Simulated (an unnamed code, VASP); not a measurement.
## Mg2CdS3 in VASP and in the unnamed code

```
CELL_PARAMETERS angstrom
-2.04484 2.04484 8.62426
2.04484 -2.04484 8.62426
2.04484 2.04484 -8.62426
ATOMIC_POSITIONS crystal
Mg 0.83087 0.83087 0.00000
Mg 0.16913 0.16913 0.00000
Cd 0.50000 0.50000 0.00000
S 0.58905 0.08905 0.50000
S 0.25000 0.75000 0.50000
S 0.91095 0.41095 0.50000
```

Alike in both runs: functional PBE; k mesh 10 × 10 × 10; occupations gaussian, width 0.02 eV; no spin polarisation.

The unnamed code relaxed the structure, and its values are those at the end. VASP's run is a single point on that final structure, the one shown.

|  | VASP | unnamed code |
| --- | --- | --- |
| version | VASP 6.6.1 | unnamed code |
| potentials or method | VASP PAW PBE potentials, release 64 (Mg, Cd, S) | scalar-relativistic, plane waves, PAW |
| plane-wave cutoff (eV) | 520 | 420 |
| valence electrons in the cell | 34 | 58 |

```csv
,VASP,unnamed code,unnamed code less VASP
gap on the k mesh at the Fermi level (eV),2.38,2.38,0.000
least direct gap on the mesh (eV),2.38,2.38,0.000
pressure (GPa),0.0,0.0,-0.01
rms of the force components (eV/Å),0.015,0.000,-0.0150
```

VASP's potentials hold 34 valence electrons a cell and the unnamed code's 58, so a difference there can come from the potentials and not from the codes.

How long it took:

- unnamed code: 216 s of wall time on 1 thread of an AMD EPYC 7R43 (Zen 3), started by `dft run input.yaml --threads 1 --pin off --max-ram 2560MiB --backend cpu --events-out ev --progress --plain --runs-dir out`.

Each time is that of a single run on a host shared with other jobs, which can slow it. The unnamed code's time covers its whole relaxation, of 4 steps. The unnamed code was a development build. These times show the scale of the cost.
